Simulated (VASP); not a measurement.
# Hf (Im-3m) in VASP: elastic constants with PBEsol

Aim: the elastic constants of Hf with PBEsol.

Everything below comes from runs of VASP 6.6.1. Logs are shortened: lines on timing, memory, paths and dates and some standing lists are left out, and cuts for length are marked.

## Step 1: The cell of the first run

The structure is cubic, space group Im-3m (No. 229). The conventional cell has a = 3.610 Å, b = 3.610 Å, c = 3.610 Å, α = 90.00°, β = 90.00°, γ = 90.00°. Within 4.1 Å of Hf (site symmetry m-3m) lie 14 Hf at 3.13 to 3.61 Å.

This isn't the form of Hf at room conditions, which is hcp.

## Step 2: Elastic constants, PBEsol

Contents of INCAR:

```
SYSTEM = Hf
PREC = Accurate
ENCUT = 500
EDIFF = 1E-8
ISMEAR = -1
SIGMA = 0.05
LREAL = .False.
LASPH = .True.
NELM = 120
ALGO = Normal
ISIF = 3
LWAVE = .False.
LCHARG = .False.
GGA = PS
IBRION = 6
NFREE = 2
POTIM = 0.015
NSW = 1
GGA_COMPAT = .False.
```

Contents of KPOINTS:

```
Automatic mesh
0
Gamma
  7 7 7
  0 0 0
```

Contents of POSCAR:

```
Hf
1.0
   -1.8050000000      1.8050000000      1.8050000000
    1.8050000000     -1.8050000000      1.8050000000
    1.8050000000      1.8050000000     -1.8050000000
Hf
1
Direct
    0.0000000000      0.0000000000      0.0000000000
```

Potentials or basis: VASP PAW PBE potentials, release 64 (Hf_pv).

Command:

```sh
$ cat potpaw_PBE.64/Hf_pv/POTCAR > POTCAR
$ mpirun -np 1 vasp_std > vasp.out
```

OUTCAR:

```text
SYSTEM = Hf
   PREC = Accurate
   ENCUT = 500
   EDIFF = 1E-8
   ISMEAR = -1
   LREAL = .False.
   LASPH = .True.
   NELM = 120
   ISIF = 3
   GGA = PS
   IBRION = 6
   NFREE = 2
   POTIM = 0.015
   NSW = 1

 ion  position               nearest neighbor table
   1  0.000  0.000  0.000-

  LATTYP: Found a body centered cubic cell.
 ALAT       =     3.6100000000

  Lattice vectors:

 A1 = (  -1.8050000000,   1.8050000000,   1.8050000000)
 A2 = (   1.8050000000,  -1.8050000000,   1.8050000000)
 A3 = (   1.8050000000,   1.8050000000,  -1.8050000000)

Analysis of symmetry for initial positions (statically):
=====================================================================
 Subroutine PRICEL returns:
 Original cell was already a primitive cell.

 Routine SETGRP: Setting up the symmetry group for a
 body centered cubic supercell.

 Subroutine GETGRP returns: Found 48 space group operations
 (whereof 48 operations were pure point group operations)
 out of a pool of 48 trial point group operations.

The static configuration has the point symmetry O_h .

Analysis of symmetry for dynamics (positions and initial velocities):
=====================================================================
 Subroutine PRICEL returns:
 Original cell was already a primitive cell.

 Routine SETGRP: Setting up the symmetry group for a
 body centered cubic supercell.

 Subroutine GETGRP returns: Found 48 space group operations
 (whereof 48 operations were pure point group operations)
 out of a pool of 48 trial point group operations.

The dynamic configuration has the point symmetry O_h .

 Subroutine INISYM returns: Found 48 space group operations
 (whereof 48 operations are pure point group operations),
 and found     1 'primitive' translations

----------------------------------------------------------------------------------------

                                     Primitive cell

[... 237 lines left out ...]

 number of electron      10.0000001 magnetization

------------------------ aborting loop because EDIFF is reached ----------------------------------------
[... 65 lines left out ...]
--------------------------------------- Ionic step       15  -------------------------------------------

 number of electron      10.0000000 magnetization

 Free energy of the ion-electron system (eV)
  ---------------------------------------------------
  ext. energy  EPLUGINS =         0.00000000
  ---------------------------------------------------
  free energy    TOTEN  =       -10.26588516 eV

  energy without entropy =      -10.24972281  energy(sigma->0) =      -10.25780398

 E-fermi :   4.0772     XC(G=0): -11.1682

 val. band max:        3.9407761644   @ k =  -0.4286   0.4286   0.1429
 cond. band min:       4.1195172923   @ k =  -0.4286  -0.4286   0.1429
 fundamental gap:      0.1787411279
 Fermi energy:         4.0771902069

 k-point     1 :       0.0000    0.0000    0.0000
  band No.  band energies     occupation
      1     -25.9200      2.00000
      2     -25.9200      2.00000
      3     -25.9200      2.00000
      4      -2.7907      2.00000
      5       5.5401      0.00000
      6       5.5401      0.00000
      7       5.5401      0.00000
      8       8.1915      0.00000
      9       8.1915      0.00000
[... 254 lines left out ...]
  FREE ENERGIE OF THE ION-ELECTRON SYSTEM (eV)
  ---------------------------------------------------
  free  energy   TOTEN  =       -10.2658851632 eV

  energy  without entropy=      -10.2497228056  energy(sigma->0) =      -10.25780398

 INTERNAL STRAIN TENSORS FROM STRAINED CELLS
 ============================================

 INTERNAL STRAIN TENSOR FOR ION    1 for displacements in x,y,z  (eV/Angst):
          X           Y           Z          XY          YZ          ZX
  --------------------------------------------------------------------------------
  x    -0.00000    -0.00000     0.00000    -0.00000     0.00000    -0.00000
  y    -0.00000     0.00000     0.00000     0.00000    -0.00000     0.00000
  z     0.00000    -0.00000    -0.00000     0.00000    -0.00000    -0.00000

 INTERNAL STRAIN TENSORS FROM DISPLACED ATOMS
 ============================================

 INTERNAL STRAIN TENSOR FOR ION    1 for displacements in x,y,z  (eV/Angst):
          X           Y           Z          XY          YZ          ZX
  --------------------------------------------------------------------------------
  x     0.00000     0.00000     0.00000     0.00000     0.00000     0.00000
  y     0.00000     0.00000     0.00000     0.00000     0.00000     0.00000
  z     0.00000     0.00000     0.00000     0.00000     0.00000     0.00000

 Eigenvectors and eigenvalues of the dynamical matrix
 ----------------------------------------------------

   1 f  =    0.000000 THz     0.000000 2PiTHz    0.000000 cm-1     0.000000 meV
             X         Y         Z           dx          dy          dz
      0.000000  0.000000  0.000000     0.851658   -0.524097    0.000000

   2 f  =    0.000000 THz     0.000000 2PiTHz    0.000000 cm-1     0.000000 meV
             X         Y         Z           dx          dy          dz
      0.000000  0.000000  0.000000    -0.524097   -0.851658    0.000000

   3 f  =    0.000000 THz     0.000000 2PiTHz    0.000000 cm-1     0.000000 meV
             X         Y         Z           dx          dy          dz
      0.000000  0.000000  0.000000     0.000000    0.000000    1.000000

--------------------------------------------------------------------------------------------------------

 ELASTIC MODULI CONTR FROM IONIC RELAXATION (kBar)
 Direction    XX          YY          ZZ          XY          YZ          ZX
 --------------------------------------------------------------------------------
 XX           0.0000      0.0000      0.0000      0.0000      0.0000      0.0000
 YY           0.0000      0.0000      0.0000      0.0000      0.0000      0.0000
 ZZ           0.0000      0.0000      0.0000      0.0000      0.0000      0.0000
 XY           0.0000      0.0000      0.0000      0.0000      0.0000      0.0000
 YZ           0.0000      0.0000      0.0000      0.0000      0.0000      0.0000
 ZX           0.0000      0.0000      0.0000      0.0000      0.0000      0.0000
 --------------------------------------------------------------------------------

 TOTAL ELASTIC MODULI (kBar)
 Direction    XX          YY          ZZ          XY          YZ          ZX
 --------------------------------------------------------------------------------
 XX        1023.3693    922.5519    922.5519     -0.0000     -0.0000      0.0000
 YY         922.5519   1023.3693    922.5519     -0.0000     -0.0000      0.0000
 ZZ         922.5519    922.5519   1023.3693     -0.0000     -0.0000      0.0000
 XY          -0.0000     -0.0000     -0.0000    544.2399     -0.0000      0.0000
 YZ          -0.0000     -0.0000     -0.0000     -0.0000    544.2399      0.0000
 ZX           0.0000      0.0000      0.0000      0.0000      0.0000    544.2399
 --------------------------------------------------------------------------------
```

stdout:

```text
POSCAR found type information on POSCAR Hf
 POSCAR found :  1 types and       1 ions
 scaLAPACK will be used
 -----------------------------------------------------------------------------
|                                                                             |
|                                                                             |
|     You enforced a specific xc type in the INCAR file but a different       |
|     I HOPE YOU KNOW WHAT YOU ARE DOING!                                     |
|                                                                             |
 -----------------------------------------------------------------------------

 LDA part: xc-table for (Slater+PW92), standard interpolation
 POSCAR, INCAR and KPOINTS ok, starting setup
 FFT: planning ... GRIDC
 FFT: planning ... GRID_SOFT
 FFT: planning ... GRID
 WAVECAR not read
 entering main loop
 Found     1 degrees of freedom:
 Adding 6 more for cell shape distortion
 Finite differences POTIM= 0.01500 DOF=   7
 bond charge predicted
 Finite differences progress:
 bond charge predicted
 Finite differences progress:
 bond charge predicted
 Finite differences progress:
 bond charge predicted
 Finite differences progress:
 bond charge predicted
 Finite differences progress:
 bond charge predicted
 Finite differences progress:
 bond charge predicted
 Finite differences progress:
 bond charge predicted
 Finite differences progress:
 bond charge predicted
 Finite differences progress:
 bond charge predicted
 Finite differences progress:
 bond charge predicted
 Finite differences progress:
 bond charge predicted
 Finite differences progress:
 bond charge predicted
 Finite differences progress:
 bond charge predicted
 Finite differences progress:
```

Wall time 99 s (1 thread of AMD EPYC 7R13 (Zen 3), shared host); peak memory 0.14 GiB.

What came out:

- Elastic constants C11, C12, C44: 94, 84, 54 GPa
- Voigt bulk modulus: 87 GPa

Elastic tensor in Voigt notation (GPa, in the Cartesian axes of the cell as first typed):
```
94 84 84  0  0  0
84 94 84  0  0  0
84 84 94  0  0  0
 0  0  0 54  0  0
 0  0  0  0 54  0
 0  0  0  0  0 54
```

Clamped-ion elastic tensor (GPa):
```
94 84 84  0  0  0
84 94 84  0  0  0
84 84 94  0  0  0
 0  0  0 54  0  0
 0  0  0  0 54  0
 0  0  0  0  0 54
```

Pressure term: the cell is under a tension of 8.4 GPa (a pressure of −8.4 GPa), the mean of the first three numbers on the first "in kB" line of OUTCAR. By convention, VASP's IBRION = 6 tables give the curvature of the energy in logarithmic strain, while the moduli and stability follow from the slopes of stress against strain. In a stressed cell the two differ by the pressure in the nine constants of the upper-left block (C11, C12, …, C33). So 8.4 GPa was taken from those nine, and the others, such as C44, are unchanged. That makes C11 94 GPa in place of 102, and the Voigt bulk modulus 87 GPa in place of 96. The table in the OUTCAR excerpt is as VASP printed it.

Caveat: the cell is under stress, which shifts elastic constants; the PAW data sets were made with another functional, which shifts forces and pressure a little; spin-orbit coupling is left out, which moves the levels of the heavy elements.
